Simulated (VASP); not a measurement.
# MgO (Fm-3m) in VASP: a series of runs

Aim: see how the results for MgO move with the level of theory and the settings. Levels: PBEsol, r2SCAN, LDA. Tasks: single point, relaxation of cell and atoms.

Program: VASP 6.6.1. These are calculated values, not measurements. Logs are shortened: lines on timing, memory, paths and dates and some standing lists are left out, and cuts for length are marked.

**Measured values to compare with.**

“Electronic structure of alkaline earth and post-transition metal oxides”, 2009, arxiv:0908.1581 quotes, for a bulk crystal of MgO: band gap 7.83 eV.

The results are compared with them further down.

**1. The cell of the first run**

It takes space group Fm-3m (No. 225, cubic). Conventional cell: a = 4.215 Å, b = 4.215 Å, c = 4.215 Å, α = 90.00°, β = 90.00°, γ = 90.00°. Within 2.8 Å of Mg (site symmetry m-3m) lie 6 O at 2.11 Å. Within 2.8 Å of O (site symmetry m-3m) lie 6 Mg at 2.11 Å.

**2. Single point, PBEsol**

File INCAR:

```
PREC     = Accurate       # precision mode
ENCUT    = 520            # plane-wave cutoff, eV
EDIFF    = 1E-6           # SCF threshold, eV
ISMEAR   = 0              # smearing method
SIGMA    = 0.02           # smearing width, eV
LREAL    = False          # projectors in reciprocal space
LASPH    = True           # aspherical terms in the spheres
NELM     = 80             # most SCF steps
ALGO     = Normal         # electronic algorithm
ISIF     = 2              # what is computed and relaxed
LWAVE    = False          # write WAVECAR
LCHARG   = True           # write CHGCAR
GGA      = PS             # functional
LELF     = True           # ELF
LVHAR    = True         
NBANDS   = 11             # bands
```

File KPOINTS:

```
Automatic mesh
0
Gamma
  10 10 10
```

File POSCAR:

```
MgO
1.0
    0.0000000000      2.1074818670      2.1074818670
    2.1074818670      0.0000000000      2.1074818670
    2.1074818670      2.1074818670      0.0000000000
Mg O
1 1
Direct
    1.0000000000      0.0000000000      0.0000000000
    0.5000000000      0.5000000000      0.5000000000
```

Potentials or basis: VASP PAW PBE potentials, release 64 (Mg, O).

Started as:

```console
> cat potpaw_PBE.64/Mg/POTCAR potpaw_PBE.64/O/POTCAR > POTCAR
> mpirun -np 1 vasp_std > vasp.out
```

OUTCAR:

```text
PREC = Accurate
   ENCUT = 520
   EDIFF = 1E-6
   ISMEAR = 0
   LREAL = False
   LASPH = True
   NELM = 80
   ISIF = 2
   GGA = PS

 ion  position               nearest neighbor table
   1  0.000  0.000  0.000-   2 2.11   2 2.11   2 2.11   2 2.11   2 2.11   2 2.11
   2  0.500  0.500  0.500-   1 2.11   1 2.11   1 2.11   1 2.11   1 2.11   1 2.11

  LATTYP: Found a face centered cubic cell.
 ALAT       =     4.2149637340

  Lattice vectors:

 A1 = (   0.0000000000,   2.1074818670,   2.1074818670)
 A2 = (   2.1074818670,   0.0000000000,   2.1074818670)
 A3 = (   2.1074818670,   2.1074818670,   0.0000000000)

Analysis of symmetry for initial positions (statically):
=====================================================================
 Subroutine PRICEL returns:
 Original cell was already a primitive cell.

 Routine SETGRP: Setting up the symmetry group for a
 face centered cubic supercell.

 Subroutine GETGRP returns: Found 48 space group operations
 (whereof 48 operations were pure point group operations)
 out of a pool of 48 trial point group operations.

The static configuration has the point symmetry O_h .

Analysis of symmetry for dynamics (positions and initial velocities):
=====================================================================
 Subroutine PRICEL returns:
 Original cell was already a primitive cell.

 Routine SETGRP: Setting up the symmetry group for a
 face centered cubic supercell.

 Subroutine GETGRP returns: Found 48 space group operations
 (whereof 48 operations were pure point group operations)
 out of a pool of 48 trial point group operations.

The dynamic configuration has the point symmetry O_h .

 Subroutine INISYM returns: Found 48 space group operations
 (whereof 48 operations are pure point group operations),
 and found     1 'primitive' translations

----------------------------------------------------------------------------------------

                                     Primitive cell

  volume of cell :      18.7207

  direct lattice vectors                    reciprocal lattice vectors
     0.000000000  2.107481867  2.107481867    -0.237249965  0.237249965  0.237249965
     2.107481867  0.000000000  2.107481867     0.237249965 -0.237249965  0.237249965
     2.107481867  2.107481867  0.000000000     0.237249965  0.237249965 -0.237249965

  length of vectors
     2.980429439  2.980429439  2.980429439     0.410928994  0.410928994  0.410928994

  position of ions in fractional coordinates (direct lattice)
     0.000000000  0.000000000  0.000000000
     0.500000000  0.500000000  0.500000000

  ion indices of the primitive-cell ions
   primitive index   ion index
                 1           1
[... 85 lines left out ...]
   NUPDOWN=      -1.0000    fix difference up-down
   EMIN   =  10.00;   EMAX   =-10.00  energy-range for DOS
   EFERMI =   0.00;   METHOD = LEGACY
   ISMEAR =     0;   SIGMA  =   0.02  broadening in eV -4-tet -1-fermi 0-gaus
   EFERMI_NEDOS =   21; number of points for ismear=-14 and -15
   IALGO  =     38    algorithm
   IMIX   =      4    mixing-type and parameters
     AMIX     =   0.40;   BMIX     =  1.00
     AMIX_MAG =   1.60;   BMIX_MAG =  1.00
  volume/ion in A,a.u.               =       9.36        63.17
  Fermi-wavevector in a.u.,A,eV,Ry     =   1.233098  2.330218 20.688081  1.520531
  Thomas-Fermi vector in A             =   2.367842
   LORBIT       =      0    0 simple, 1 ext, 2 COOP (PROOUT), +10 PAW based schemes
   GGA     = PS    functional components
   LHFCALC =     F    Hartree Fock is set to
   AEXX    =    0.0000 exact exchange contribution
   IVDW    =     0    specifies the selected vdW correction
   LEPSILON=     F    determine dielectric tensor
   LRPA    =     F    only Hartree local field effects (RPA)
 non-spin polarized calculation
 Gauss-broadening in eV      SIGMA  =   0.02
  energy-cutoff  :      520.00
  volume of cell :       18.72
 maximum number of plane-waves:       531
 NGX is ok and might be reduce to    24

 number of electron       8.0000005 magnetization

 Free energy of the ion-electron system (eV)
  ---------------------------------------------------
  ext. energy  EPLUGINS =         0.00000000
  ---------------------------------------------------
  free energy    TOTEN  =       -12.51243430 eV

  energy without entropy =      -12.51243430  energy(sigma->0) =      -12.51243430

 E-fermi :   3.1420     XC(G=0): -11.3004

 val. band max:        3.0518430016   @ k =   0.0000   0.0000   0.0000
 cond. band min:       7.6661746882   @ k =   0.0000   0.0000   0.0000
 fundamental gap:      4.6143316866
 Fermi energy:         3.1419984375

 k-point     1 :       0.0000    0.0000    0.0000
  band No.  band energies     occupation
      1     -14.1433      2.00000
      2       3.0518      2.00000
      3       3.0518      2.00000
      4       3.0518      2.00000
      5       7.6662      0.00000
      6      18.6722      0.00000
      7      18.6722      0.00000
      8      18.6722      0.00000
      9      22.5094      0.00000
     10      24.3906      0.00000
     11      24.3906      0.00000
[... 309 lines left out ...]
 k-point    24 :       0.4000    0.3000    0.0000
  band No.  band energies     occupation
      1     -12.8817      2.00000
      2      -0.5686      2.00000
      3       1.7317      2.00000
      4       1.9548      2.00000
      5      12.4990      0.00000
      6      13.0498      0.00000
      7      16.5095      0.00000
      8      21.0698      0.00000
      9      21.2739      0.00000
     10      27.7891      0.00000
     11      29.9035      0.00000

 [... further k-points ...]

------------------------ aborting loop because EDIFF is reached ----------------------------------------

  FORCE on cell =-STRESS in cart. coord.  units (eV):
  Direction    XX          YY          ZZ          XY          YZ          ZX
  --------------------------------------------------------------------------------------
  -------------------------------------------------------------------------------------
  Total       -0.0711320     -0.0711320     -0.0711320      0.0000000      0.0000000      0.0000000
  in kB       -6.0877098     -6.0877098     -6.0877098      0.0000000      0.0000000      0.0000000
  external PRESSURE =      -6.0877098 kB  Pullay stress =       0.0000000 kB

 VOLUME and BASIS-vectors are now :
 -----------------------------------------------------------------------------
  energy-cutoff  :      520.00
  volume of cell :       18.72
      direct lattice vectors                 reciprocal lattice vectors
     0.000000000  2.107481867  2.107481867    -0.237249965  0.237249965  0.237249965
     2.107481867  0.000000000  2.107481867     0.237249965 -0.237249965  0.237249965
     2.107481867  2.107481867  0.000000000     0.237249965  0.237249965 -0.237249965

 POSITION                                       TOTAL-FORCE (eV/Angst)
 -----------------------------------------------------------------------------------
      0.00000      0.00000      0.00000        -0.000000     -0.000000      0.000000
      2.10748      2.10748      2.10748         0.000000      0.000000     -0.000000
 -----------------------------------------------------------------------------------
    total drift:                               -0.000000     -0.000000      0.000000

  FREE ENERGIE OF THE ION-ELECTRON SYSTEM (eV)
  ---------------------------------------------------
  free  energy   TOTEN  =       -12.5124342963 eV

  energy  without entropy=      -12.5124342963  energy(sigma->0) =      -12.51243430
```

It took 15 s on 1 thread of Intel Xeon Platinum 8375C at 2.90GHz (Ice Lake), shared host; peak memory 0.14 GiB.

What came out:

```
Free energy            : -12.5124 eV
Pressure               : -0.6 GPa
Band gap on the k mesh : 4.61 eV
```

Caveat: the PAW data sets were made with another functional, which shifts forces and pressure a little.

**3. Single point, r2SCAN**

POSCAR is that of step 2.

File INCAR.step1:

```
SYSTEM = MgO
  PREC = Accurate
  ENCUT = 520
  ISMEAR = 0
  SIGMA = 0.02
  LREAL = .False.
  LASPH = .True.
  NELM = 100
  NBANDS = 11
  GGA = PE
  ALGO = Normal
  EDIFF = 1E-4
  LWAVE = .True.
  LCHARG = .False.
```

File INCAR.step2:

```
SYSTEM = MgO
  PREC = Accurate
  ENCUT = 520
  EDIFF = 1E-7
  ISMEAR = 0
  SIGMA = 0.02
  LREAL = .False.
  LASPH = .True.
  NELM = 100
  ALGO = Normal
  ISIF = 2
  LWAVE = .False.
  LCHARG = .True.
  METAGGA = R2SCAN
  LMIXTAU = .True.
  LELF = .True.
  LVHAR = .True.
  NBANDS = 11
  ISTART = 1
```

File KPOINTS:

```
Automatic mesh
0
Gamma
  10 10 10
  0 0 0
```

Potentials or basis: VASP PAW PBE potentials, release 64 (Mg, O).

Started as:

```console
> cat potpaw_PBE.64/Mg/POTCAR potpaw_PBE.64/O/POTCAR > POTCAR
> cp INCAR.step1 INCAR
> mpirun -np 1 vasp_std > vasp.out
> cp INCAR.step2 INCAR
> mpirun -np 1 vasp_std > vasp.out
```

OUTCAR:

```text
SYSTEM = MgO
   PREC = Accurate
   ENCUT = 520
   EDIFF = 1E-7
   ISMEAR = 0
   LREAL = .False.
   LASPH = .True.
   NELM = 100
   ISIF = 2
   METAGGA = R2SCAN
   ISTART = 1

 ion  position               nearest neighbor table
   1  0.000  0.000  0.000-   2 2.11   2 2.11   2 2.11   2 2.11   2 2.11   2 2.11
   2  0.500  0.500  0.500-   1 2.11   1 2.11   1 2.11   1 2.11   1 2.11   1 2.11

  LATTYP: Found a face centered cubic cell.
 ALAT       =     4.2149637340

  Lattice vectors:

 A1 = (   0.0000000000,   2.1074818670,   2.1074818670)
 A2 = (   2.1074818670,   0.0000000000,   2.1074818670)
 A3 = (   2.1074818670,   2.1074818670,   0.0000000000)

Analysis of symmetry for initial positions (statically):
=====================================================================
 Subroutine PRICEL returns:
 Original cell was already a primitive cell.

 Routine SETGRP: Setting up the symmetry group for a
 face centered cubic supercell.

 Subroutine GETGRP returns: Found 48 space group operations
 (whereof 48 operations were pure point group operations)
 out of a pool of 48 trial point group operations.

The static configuration has the point symmetry O_h .

Analysis of symmetry for dynamics (positions and initial velocities):
=====================================================================
 Subroutine PRICEL returns:
 Original cell was already a primitive cell.

 Routine SETGRP: Setting up the symmetry group for a
 face centered cubic supercell.

 Subroutine GETGRP returns: Found 48 space group operations
 (whereof 48 operations were pure point group operations)
 out of a pool of 48 trial point group operations.

The dynamic configuration has the point symmetry O_h .

 Subroutine INISYM returns: Found 48 space group operations
 (whereof 48 operations are pure point group operations),
 and found     1 'primitive' translations

----------------------------------------------------------------------------------------

                                     Primitive cell

  volume of cell :      18.7207
[... 118 lines left out ...]
   LEPSILON=     F    determine dielectric tensor
   LRPA    =     F    only Hartree local field effects (RPA)
 non-spin polarized calculation
 Gauss-broadening in eV      SIGMA  =   0.02
  energy-cutoff  :      520.00
  volume of cell :       18.72
 maximum number of plane-waves:       531
 NGX is ok and might be reduce to    24

 number of electron       8.0000005 magnetization

 Free energy of the ion-electron system (eV)
  ---------------------------------------------------
  ext. energy  EPLUGINS =         0.00000000
  ---------------------------------------------------
  free energy    TOTEN  =       -16.15976637 eV

  energy without entropy =      -16.15976637  energy(sigma->0) =      -16.15976637

 E-fermi :   2.9176     XC(G=0): -11.5844

 val. band max:        2.7607191476   @ k =   0.0000   0.0000   0.0000
 cond. band min:       8.3438735174   @ k =   0.0000   0.0000   0.0000
 fundamental gap:      5.5831543698
 Fermi energy:         2.9175912314

 k-point     1 :       0.0000    0.0000    0.0000
  band No.  band energies     occupation
      1     -15.4294      2.00000
      2       2.7607      2.00000
      3       2.7607      2.00000
      4       2.7607      2.00000
      5       8.3439      0.00000
      6      19.5819      0.00000
      7      19.5819      0.00000
      8      19.5819      0.00000
      9      23.7214      0.00000
     10      25.4867      0.00000
     11      25.4867      0.00000
[... 309 lines left out ...]
 k-point    24 :       0.4000    0.3000    0.0000
  band No.  band energies     occupation
      1     -14.2285      2.00000
      2      -0.8099      2.00000
      3       1.4452      2.00000
      4       1.6584      2.00000
      5      13.3207      0.00000
      6      13.8917      0.00000
      7      17.5090      0.00000
      8      22.2034      0.00000
      9      22.4249      0.00000
     10      29.0190      0.00000
     11      31.1923      0.00000

 [... further k-points ...]

------------------------ aborting loop because EDIFF is reached ----------------------------------------

  FORCE on cell =-STRESS in cart. coord.  units (eV):
  Direction    XX          YY          ZZ          XY          YZ          ZX
  --------------------------------------------------------------------------------------
  -------------------------------------------------------------------------------------
  Total       -0.2777627     -0.2777627     -0.2777627     -0.0000000      0.0000000     -0.0000000
  in kB      -23.7718469    -23.7718469    -23.7718469     -0.0000000      0.0000000     -0.0000000
  external PRESSURE =     -23.7718469 kB  Pullay stress =       0.0000000 kB

 VOLUME and BASIS-vectors are now :
 -----------------------------------------------------------------------------
  energy-cutoff  :      520.00
  volume of cell :       18.72
      direct lattice vectors                 reciprocal lattice vectors
     0.000000000  2.107481867  2.107481867    -0.237249965  0.237249965  0.237249965
     2.107481867  0.000000000  2.107481867     0.237249965 -0.237249965  0.237249965
     2.107481867  2.107481867  0.000000000     0.237249965  0.237249965 -0.237249965

 POSITION                                       TOTAL-FORCE (eV/Angst)
 -----------------------------------------------------------------------------------
      0.00000      0.00000      0.00000         0.000000     -0.000000     -0.000000
      2.10748      2.10748      2.10748        -0.000000      0.000000      0.000000
 -----------------------------------------------------------------------------------
    total drift:                               -0.000000     -0.000000      0.000000

  FREE ENERGIE OF THE ION-ELECTRON SYSTEM (eV)
  ---------------------------------------------------
  free  energy   TOTEN  =       -16.1597663720 eV

  energy  without entropy=      -16.1597663720  energy(sigma->0) =      -16.15976637
```

OUTCAR.step1:

```text
SYSTEM = MgO
   PREC = Accurate
   ENCUT = 520
   ISMEAR = 0
   LREAL = .False.
   LASPH = .True.
[... 558 lines left out ...]
      0.00000      0.00000      0.00000         0.000000      0.000000      0.000000
      2.10748      2.10748      2.10748         0.000000      0.000000      0.000000
 -----------------------------------------------------------------------------------
    total drift:                               -0.000000     -0.000000      0.000000

  FREE ENERGIE OF THE ION-ELECTRON SYSTEM (eV)
  ---------------------------------------------------
  free  energy   TOTEN  =       -11.9065161838 eV

  energy  without entropy=      -11.9065161838  energy(sigma->0) =      -11.90651618
```

Wall time 31 s (1 thread of Intel Xeon Platinum 8375C at 2.90GHz (Ice Lake), shared host); peak memory 0.15 GiB.

Results:

- Free energy: -16.1598 eV
- Pressure: -2.4 GPa
- Band gap on the k mesh: 5.58 eV

Caveat: the PAW data sets were made with another functional, which shifts forces and pressure a little. r2SCAN opens gaps a little over a GGA but as a rule still falls short of measured ones.

**4. Relaxation of cell and atoms, PBEsol**

File INCAR:

```
PREC = Accurate
ENCUT = 600
EDIFF = 1E-6
ISMEAR = 0
SIGMA = 0.1
LREAL = F
LASPH = T
NELM = 100
ALGO = Normal
ISIF = 3
LWAVE = F
LCHARG = F
GGA = PS
IBRION = 2
NSW = 70
EDIFFG = -0.005
```

File KPOINTS:

```
regular mesh
0
Gamma
  10 10 10
```

File POSCAR:

```
MgO
1.0
    0.0000000000      2.1085000000      2.1085000000
    2.1085000000      0.0000000000      2.1085000000
    2.1085000000      2.1085000000      0.0000000000
Mg O
1 1
Direct
    0.0000000000      0.0000000000      0.0000000000
    0.5000000000      0.5000000000      0.5000000000
```

Started as:

```console
> cat potpaw_PBE.64/Mg/POTCAR potpaw_PBE.64/O/POTCAR > POTCAR
> mpirun -np 1 vasp_std > vasp.out
```

Wall time 14 s (1 thread of Intel Xeon Platinum 8375C at 2.90GHz (Ice Lake), shared host); peak memory 0.14 GiB.

It converged, with:

```
Free energy                           : -12.5157 eV
Relaxed volume                        : 9.31 Å³/atom
Relaxed cell                          : a = 2.975 Å, b = 2.975 Å, c = 2.975 Å, α = 60.00°, β = 60.00°, γ = 60.00°
Space group after relaxing (to 0.1 Å) : Fm-3m (No. 225)
Energy gained by relaxing             : 0.2 meV/atom
Ionic steps                           : 3
Pressure after relaxing               : 0.0 GPa
Band gap on the k mesh                : 4.66 eV
```

Step by step:
| step | energy change (eV) | largest force (eV/Å) | pressure (GPa) | volume (Å³) |
| --- | --- | --- | --- | --- |
| 1 | 0.0000 | 0.0000 | -1.05 | 18.75 |
| 2 | -0.0003 | 0.0000 | 0.38 | 18.58 |
| 3 | -0.0004 | 0.0000 | 0.00 | 18.63 |

Final structure:
```cif
data_structure
_symmetry_space_group_name_H-M 'P 1'
_symmetry_Int_Tables_number 1
_cell_length_a 2.9754
_cell_length_b 2.9754
_cell_length_c 2.9754
_cell_angle_alpha 60.000
_cell_angle_beta 60.000
_cell_angle_gamma 60.000
_cell_volume 18.63
loop_
_atom_site_label
_atom_site_type_symbol
_atom_site_fract_x
_atom_site_fract_y
_atom_site_fract_z
_atom_site_occupancy
Mg1 Mg 0.00000 0.00000 0.00000 1
O1 O 0.50000 0.50000 0.50000 1
```

Levels at points of the mesh, in eV from the valence-band top:
| k point | band 1 | band 2 | band 3 | band 4 | band 5 | band 6 | band 7 | band 8 |
| --- | --- | --- | --- | --- | --- | --- | --- | --- |
| (0.00, 0.00, 0.00) | -17.22 | 0.00 | 0.00 | 0.00 | 4.66 | 15.65 | 15.65 | 15.65 |
| (0.50, 0.00, 0.00) | -15.90 | -4.69 | -0.67 | -0.67 | 7.77 | 12.54 | 16.21 | 16.21 |
| (0.50, 0.50, 0.00) | -15.63 | -4.16 | -1.37 | -1.37 | 8.93 | 9.91 | 13.00 | 18.89 |

Caveat: the PAW data sets were made with another functional, which shifts forces and pressure a little.

(Continued in part 2 of 2.)
